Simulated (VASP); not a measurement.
Rh, 8 atoms in the cell. It takes space group Pm-3n (No. 223, cubic). Conventional cell: a = 4.845 Å, b = 4.845 Å, c = 4.845 Å, α = 90.00°, β = 90.00°, γ = 90.00°. Rh (site symmetry m-3) has 12 Rh at 2.71 Å within 3.6 Å. Rh (site symmetry -4m2) has 14 Rh at 2.42 to 2.97 Å within 3.2 Å. 

| Quantity | Value |
| --- | --- |
| Program | VASP 6.6.1 |
| Task | single point |
| Functional | r2SCAN |
| Potentials or basis | VASP PAW PBE potentials, release 64 (Rh_pv) |
| Cutoff | 520 eV |
| k mesh | 7 × 7 × 7 |
| Occupations | fermi-dirac, width 0.1 eV |
| Spin | no spin polarisation |
| Dipole correction | no |
| Further INCAR settings | ALGO = Normal; EDIFF = 1e-06; NBANDS = 70 |

Potentials or basis: VASP PAW PBE potentials, release 64 (Rh_pv).

The run is started by

```sh
$ cat potpaw_PBE.64/Rh_pv/POTCAR > POTCAR
$ cp INCAR.step1 INCAR
$ mpirun -np 1 vasp_std > vasp.out
$ cp INCAR.step2 INCAR
$ mpirun -np 1 vasp_std > vasp.out
```

Hardware: 1 thread of Intel Xeon 8481C, with other jobs on the host.

Question: Estimate the wall time of this run.

Answer: It took 6.3 min on 1 thread of Intel Xeon 8481C (shared host), peak memory 0.28 GiB. Counts: k points 20.
